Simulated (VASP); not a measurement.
Ir: relaxation of cell and atoms with PBE

Crystal: Ir.

```xyz
1
Lattice="2.5682 0.0000 0.0000 0.0000 2.5682 0.0000 0.0000 0.0000 2.5682" Properties=species:S:1:pos:R:3 pbc="T T T"
Ir    0.0000    0.0000    0.0000
```

The cell was generated, and may not be a known phase.

```yaml
Program: VASP 6.6.1
Task: relaxation of cell and atoms
Functional: PBE
Potentials_or_basis: VASP PAW PBE potentials, release 64 (Ir)
Cutoff: 500 eV
k_mesh: 22 × 22 × 22
Occupations: gaussian, width 0.1 eV
Spin: no spin polarisation
Dipole_correction: no
Further_INCAR_settings: ALGO = Normal; EDIFF = 1e-07; IBRION = 2; EDIFFG = -0.01; NSW = 100; ISIF = 3
```

| Item | Value |
| --- | --- |
| Relaxed volume | 17.00 Å³/atom |
| Relaxed cell | a = 2.571 Å, b = 2.571 Å, c = 2.571 Å, α = 90.00°, β = 90.00°, γ = 90.00° |
| Space group after relaxing (to 0.1 Å) | Pm-3m (No. 221) |
| Energy gained by relaxing | 0.1 meV/atom |
| Ionic steps | 3 |
| Pressure after relaxing | 0.0 GPa |
| Band gap on the k mesh | zero (an odd number of electrons rules out a gap without spin polarisation) |

Step by step:
| step | energy change (eV) | largest force (eV/Å) | pressure (GPa) | volume (Å³) |
| --- | --- | --- | --- | --- |
| 1 | 0.0000 | 0.0000 | 0.83 | 16.94 |
| 2 | 0.0010 | 0.0000 | -2.26 | 17.16 |
| 3 | -0.0001 | 0.0000 | 0.01 | 17.00 |

Final structure:
```yaml
crystal:
  lattice:
    - [2.57106, 0.00000, 0.00000]
    - [0.00000, 2.57106, 0.00000]
    - [0.00000, 0.00000, 2.57106]
  atoms:
    - { symbol: Ir, position: [0.00000, 0.00000, 0.00000] }
```

Levels at points of the mesh, in eV from the Fermi level:
| k point | band 1 | band 2 | band 3 | band 4 | band 5 | band 6 | band 7 | band 8 |
| --- | --- | --- | --- | --- | --- | --- | --- | --- |
| (0.00, 0.00, 0.00) | -9.08 | -5.92 | -5.92 | 1.29 | 1.29 | 1.29 | 15.59 | 15.59 |
| (0.50, 0.00, 0.00) | -6.13 | -5.20 | -1.44 | -1.44 | -0.87 | 1.56 | 5.86 | 16.36 |
| (0.50, 0.50, 0.00) | -6.34 | -4.67 | -0.92 | -0.92 | 3.32 | 4.52 | 4.52 | 11.27 |
| (0.50, 0.50, 0.50) | -5.11 | -5.11 | -5.11 | 3.51 | 3.51 | 9.32 | 10.73 | 10.73 |

Run time: 83 s on 1 thread of Intel(R) Xeon(R) Processor (Emerald Rapids), on a shared host, peak memory 0.17 GiB.

Caveat: spin-orbit coupling is left out, which moves the levels of the heavy elements.
